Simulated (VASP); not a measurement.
Here is a VASP 6.6.1 calculation.

Contents of INCAR:

```
  ALGO = Normal
  DIPOL = 0.5 0.5 0.500
  EDIFF = 1E-7
  ENCUT = 520
  GGA = PS
  GGA_COMPAT = F
  IDIPOL = 3
  ISIF = 2
  ISMEAR = -1
  LASPH = T
  LCHARG = F
  LDIPOL = T
  LNONCOLLINEAR = T
  LORBIT = 11
  LORBMOM = T
  LREAL = F
  LSORBIT = T
  LWAVE = F
  MAGMOM = 0 0 0 0 0 0 0 0 0 0 0 0
  NBANDS = 44
  NELM = 150
  PREC = Accurate
  SIGMA = 0.05
```

The input KPOINTS:

```
k-points
0
Gamma
  12 12 1
```

Contents of POSCAR:

```
HPb
1.0
    4.9118194290      0.0000000000      0.0000000000
   -2.4559097145      4.2537604043      0.0000000000
    0.0000000000      0.0000000000     20.4218000000
Pb H
2 2
Direct
    0.3333333333      0.6666666667      0.4799438513
    0.6666666667      0.3333333333      0.5200561487
    0.3333333333      0.6666666667      0.3917391839
    0.6666666667      0.3333333333      0.6082608161
```

Potentials or basis: VASP PAW PBE potentials, release 64 (Pb_d, H).

Launch:

```sh
$ cat potpaw_PBE.64/Pb_d/POTCAR potpaw_PBE.64/H/POTCAR > POTCAR
$ mpirun -np 1 vasp_ncl > vasp.out
```

Problem. Predict the net moment.

Solution. 0.00 μB per cell.

Problem. What does it give for the largest force?

Solution. 0.060 eV/Å.

Moments on the atoms (μB; x, y, z):
```
Pb  0.00 0.00 0.00
Pb  0.00 0.00 0.00
H   0.00 0.00 0.00
H   0.00 0.00 0.00
```

Caveat: the PAW data sets were made with another functional, which shifts forces and pressure a little.

Cost: the PBEsol single point with spin-orbit coupling behind this (4 atoms in its input) took 29 min of wall time on one MPI rank of Intel Xeon Platinum 8488C (Sapphire Rapids). The host was shared with other jobs, which can slow a run.
